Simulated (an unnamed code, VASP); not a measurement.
## Two plane-wave programs on GaP

```
Ga P
1.0
     6.40186    0.00000    0.00000
     0.00000    6.40186    0.00000
     0.00000    0.00000    6.40186
Ga P
6 6
Cartesian
  4.8014 3.2009 0.0000
  3.2009 0.0000 4.8014
  0.0000 4.8014 3.2009
  0.0000 1.6005 3.2009
  1.6005 3.2009 0.0000
  3.2009 0.0000 1.6005
  3.2009 4.8014 0.0000
  4.8014 0.0000 3.2009
  0.0000 3.2009 4.8014
  1.6005 0.0000 3.2009
  0.0000 3.2009 1.6005
  3.2009 1.6005 0.0000
```

Alike in both runs: task relaxation of cell and atoms; functional PBE; k mesh 4 × 4 × 4; occupations gaussian, width 0.1 eV; no spin polarisation.

```csv
,VASP,unnamed code
version,VASP 6.6.1,unnamed code
potentials or method,"VASP PAW PBE potentials, release 64 (Ga_d, P), cutoff 600 eV","scalar-relativistic, plane waves, PAW"
valence electrons in the cell,108,108
```

```tsv
	VASP	unnamed code	unnamed code less VASP
gap on the k mesh at the Fermi level, each at its own relaxed structure (eV)	0.99	1.00	+0.003
relaxed volume (Å³/atom)	26.02	25.99	-0.035
relaxed length of the cell vector where the two differ most in proportion (Å)	6.784	6.781	-0.0030
```

Noted on VASP's run: the volume moved by over 15 %.

Cost of the runs:

- unnamed code: 61 s of wall time on 1 thread of an Arm Neoverse V2, started by `dft run input.yaml --threads 1 --pin off --max-ram 2560MiB --backend cpu --events-out ev --progress --plain --runs-dir out`.

Each run was timed once on a host shared with other jobs, which can slow it. The unnamed code's time covers its whole relaxation, of 5 steps. The unnamed code was a development build. These times show the scale of the cost.
